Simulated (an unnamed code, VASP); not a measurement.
Ga2O3 in VASP and in the unnamed code

```
Ga O
1.0
     2.52879    1.46000    4.54085
    -2.52879    1.46000    4.54085
     0.00000   -2.91999    4.54085
Ga O
4 6
Direct
  0.85584 0.85584 0.85584
  0.64416 0.64416 0.64416
  0.14416 0.14416 0.14416
  0.35584 0.35584 0.35584
  0.75000 0.44687 0.05313
  0.44687 0.05313 0.75000
  0.05313 0.75000 0.44687
  0.25000 0.55313 0.94687
  0.94687 0.25000 0.55313
  0.55313 0.94687 0.25000
```

Alike in both runs: functional PBE; k mesh 5 × 5 × 5; no spin polarisation.

The unnamed code relaxed the structure, and its values are those at the end. VASP's run is a single point on that final structure, the one shown.

|  | VASP | unnamed code |
| --- | --- | --- |
| version | VASP 6.6.1 | unnamed code |
| potentials or method | VASP PAW PBE potentials, release 64 (Ga_d, O_h) | scalar-relativistic, plane waves, PAW |
| plane-wave cutoff (eV) | 1340 | 420 |
| occupations | gaussian, width 0.01 eV | fixed |
| valence electrons in the cell | 88 | 88 |

|  | VASP | unnamed code | unnamed code less VASP |
| --- | --- | --- | --- |
| gap on the k mesh at the Fermi level (eV) | 2.41 | 2.41 | +0.004 |
| least direct gap on the mesh (eV) | 2.63 | 2.63 | +0.004 |
| pressure (GPa) | 0.7 | 0.0 | -0.70 |
| rms of the force components (eV/Å) | 0.006 | 0.000 | -0.0064 |

Run times:

|  | VASP | unnamed code |
| --- | --- | --- |
| wall time | not given | 10 s |
| run on | 1 core | 8 threads |
| processor | Intel Xeon Platinum 8375C (Ice Lake) | AMD EPYC 7R13 (Zen 3) |
| launch command | `mpirun -np 1 vasp_std > vasp.out` | `dft run input.yaml --threads 8 --pin off --max-ram 24576MiB --backend cpu --events-out ev --progress --plain --runs-dir out` |

Each run was timed once on a shared host, so it is rough. The unnamed code's time covers its whole relaxation, of 9 steps. The unnamed code was a development build.
